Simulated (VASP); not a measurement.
A run of VASP 6.6.1 is set up as follows.

INCAR

```
SYSTEM = Zn
PREC = Accurate ; ENCUT = 500
EDIFF = 1E-7 ; ISMEAR = 0
SIGMA = 0.1 ; LREAL = .False.
LASPH = .True. ; NELM = 120
ALGO = Normal ; ISIF = 3
LWAVE = .False. ; LCHARG = .False.
IBRION = 2 ; NSW = 100
EDIFFG = -0.05 ; GGA_COMPAT = .False.
NELMIN = 4
```

KPOINTS

```
Automatic mesh
0
Gamma
  8 8 8
  0 0 0
```

The input POSCAR:

```
Zn
1.0
   -1.5690370000      1.5690370000      1.5690370000
    1.5690370000     -1.5690370000      1.5690370000
    1.5690370000      1.5690370000     -1.5690370000
Zn
1
Direct
    0.0000000000      0.0000000000      0.0000000000
```

Potentials or basis: VASP PAW LDA potentials, release 64 (Zn).

Run with:

```sh
$ cat potpaw_LDA.64/Zn/POTCAR > POTCAR
$ mpirun -np 1 vasp_std > vasp.out
```

(1) Estimate the space group after relaxing (to 0.1 Å).

(2) What does it give for the band gap on the k mesh?

Answers

(1) Im-3m (No. 229).

(2) zero (bands 6 and 7 overlap by 5.16 eV).

Time and hardware: the LDA cell relaxation behind this needed 14 s of wall time on one MPI rank of AMD EPYC (Zen 3). The host was shared with other jobs, which can slow a run.
